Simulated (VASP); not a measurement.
## CrTeS: single point with r2SCAN

CrTeS, a slab with vacuum:

```
Cr S Te
1.0
     3.27230    0.00000    0.00000
    -1.63615    2.83390    0.00000
     0.00000    0.00000   30.55023
Cr S Te
1 1 1
Direct
  0.33333 0.66667 0.29946
  0.66667 0.33333 0.34358
  0.66667 0.33333 0.24074
```

| Property | Result |
| --- | --- |
| Program | VASP 6.6.1 |
| Task | single point |
| Functional | r2SCAN |
| Potentials or basis | VASP PAW PBE potentials, release 64 (Cr_pv, S, Te) |
| Cutoff | 520 eV |
| k mesh | 12 × 12 × 1 |
| Occupations | fermi-dirac, width 0.02 eV |
| Spin | no spin polarisation |
| Dipole correction | yes |
| Further INCAR settings | ALGO = Normal; EDIFF = 1e-06; NBANDS = 19 |

```
Largest force          : 0.021 eV/Å
Band gap on the k mesh : 0.24 eV (least direct gap 0.75 eV)
```

Forces on the atoms (eV/Å):
```
Cr   0.000  0.000  0.021
S    0.000  0.000 -0.020
Te   0.000  0.000  0.000
```

Levels at points of the mesh, in eV from the valence-band top:
```
           k point  band 8  band 9  band 10  band 11  band 12  band 13  band 14  band 15  band 16  band 17
(0.00, 0.00, 0.00)   -2.65   -2.65    -1.10    -1.10     0.00     2.24     2.24     3.20     3.60     3.60
(0.50, 0.00, 0.00)   -4.09   -2.98    -2.05    -1.12    -0.84     0.60     0.72     2.31     2.84     3.16
```

Wall time 5 min on 1 thread of Intel(R) Xeon(R) 6975P-C (Granite Rapids), with other jobs on the host, peak memory 0.46 GiB.

Caveat: the PAW data sets were made with another functional, which shifts forces and pressure a little; spin-orbit coupling is left out, which moves the levels of the heavy elements. Spin polarisation is off, so any magnetic state and its effect on volume and gap are missing.
